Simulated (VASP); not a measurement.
Here is a VASP 6.6.1 calculation.

Contents of INCAR:

```
PREC = Accurate
ENCUT = 520
EDIFF = 1E-6
ISMEAR = -1
SIGMA = 0.1
LREAL = F
LASPH = T
NELM = 80
ALGO = Normal
ISIF = 2
LWAVE = F
LCHARG = F
GGA = PS
NBANDS = 14
```

File KPOINTS:

```
Automatic mesh
0
Gamma
  9 9 14
```

POSCAR

```
P
1.0
    4.2663638378      0.0000000000      0.0000000000
   -2.1331819189      3.6947794653      0.0000000000
    0.0000000000      0.0000000000      2.4178683855
P
3
Direct
    0.0000000000      0.0000000000      0.0000000000
    0.3333333333      0.6666666667      0.5000000000
    0.6666666667      0.3333333333      0.5000000000
```

Potentials or basis: VASP PAW PBE potentials, release 64 (P).

Run with:

```console
$ cat potpaw_PBE.64/P/POTCAR > POTCAR
$ mpirun -np 1 vasp_std > vasp.out
```

Estimate the pressure.

10.7 GPa.

Estimate the band gap on the k mesh.

zero (an odd number of electrons rules out a gap without spin polarisation).

Stress tensor (GPa, compression positive):
```
 9.56  0.00  0.00
 0.00  9.56  0.00
 0.00  0.00 13.05
```

Caveat: the cell stands under pressure; the PAW data sets were made with another functional, which shifts forces and pressure a little; an odd number of electrons without spin polarisation forces a metal; a magnetic or distorted state may lie lower.

Run time: the PBEsol single point behind this (3 atoms in its input) took 23 s (wall time) on one MPI rank of Intel Xeon Platinum 8259CL (Skylake/Cascade Lake). The host was shared with other jobs.
